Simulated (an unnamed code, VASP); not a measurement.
Two plane-wave programs on MgO

File POSCAR:

```
MgO
1.0
    0.0000000000      2.1231890896      2.0897899895
    2.1231890896      0.0000000000      2.0897899895
    2.1231890896      2.1231890896      0.0000000000
Mg O
1 1
Direct
    0.0000000000      0.0000000000      0.0000000000
    0.5000000000      0.5000000000      0.5000000000
```

INCAR.step1

```
SYSTEM = MgO
ALGO = Normal
EDIFF = 1E-5
ENCUT = 920
GGA = PE
GGA_COMPAT = .FALSE.
ISMEAR = 0
LASPH = .TRUE.
LCHARG = .FALSE.
LREAL = .FALSE.
LWAVE = .TRUE.
NBANDS = 15
NELM = 120
PREC = Accurate
SIGMA = 0.01
```

File INCAR.step2:

```
SYSTEM = MgO
ALGO = Normal
EDIFF = 1E-6
ENCUT = 920
GGA_COMPAT = .FALSE.
ISIF = 2
ISMEAR = 0
ISTART = 1
LASPH = .TRUE.
LCHARG = .FALSE.
LMIXTAU = .TRUE.
LREAL = .FALSE.
LWAVE = .FALSE.
METAGGA = R2SCAN
NBANDS = 15
NELM = 120
PREC = Accurate
SIGMA = 0.01
```

The input KPOINTS:

```
k-points
0
G
  10 10 10
  0 0 0
```

Input for the unnamed code:

```yaml
crystal:
  lattice:
    - [0.0, 2.1231890896, 2.0897899895]
    - [2.1231890896, 0.0, 2.0897899895]
    - [2.1231890896, 2.1231890896, 0.0]
  atoms:
    - { symbol: Mg, position: [0.0, 0.0, 0.0] }
    - { symbol: O, position: [0.5, 0.5, 0.5] }
kpoints:
  mp_grid: { grid: [10, 10, 10] }
  band_path:
    path:
      - [0.0, 0.0, 0.0]
      - [0.5, 0.0, 0.5]
      - [0.625, 0.25, 0.625]
      - [0.375, 0.375, 0.75]
      - [0.5, 0.5, 0.5]
      - [0.5, 0.25, 0.75]
    npoints: 1
hamiltonian:
  xc: r2scan
scf:
  occupations: { method: fixed }
  n_extra_bands: 4
output:
  forces: true
  stress: true
  eigenvalues: true
```

Change from the starting cell: epitaxial_xy strain +1.0%.

Alike in both runs: task single point; functional r2SCAN; k mesh 10 × 10 × 10; no spin polarisation.

|  | VASP | unnamed code |
| --- | --- | --- |
| version | VASP 6.6.1 | unnamed code |
| potentials or method | VASP PAW PBE potentials, release 64 (Mg_sv, O) | plane waves, PAW |
| plane-wave cutoff (eV) | 920 | 500 |
| occupations | gaussian, width 0.01 eV | fixed |
| valence electrons in the cell | 16 | 16 |

VASP gave:

- gap on the k mesh at the Fermi level (eV): 5.55
- pressure (GPa): -1.6
- traceless stress, the component that is largest in VASP (GPa): 2.24

Q: Which values does the unnamed code return?

A: gap on the k mesh at the Fermi level (eV): 5.53; pressure (GPa): -2.2; traceless stress, the component that is largest in VASP (GPa): 2.17.

VASP's potentials were made for PBE, not for r2SCAN.

How long it took:

|  | unnamed code | VASP |
| --- | --- | --- |
| wall time | 1.6 s | not given |
| run on | 2 threads | 1 core |
| processor | AMD EPYC 7R13 (Zen 3) | Intel Xeon 6975P-C (Granite Rapids) |
| launch command | `dft run input.yaml --threads 2 --pin off --max-ram 20275MiB --backend cpu --events-out ev --progress --plain --runs-dir out` | `mpirun -np 1 vasp_std > vasp.out` |

Each time is that of a single run on a host shared with other jobs, which can slow it. A time includes anything else that the run computed. The unnamed code was a development build. These times show the scale of the cost.
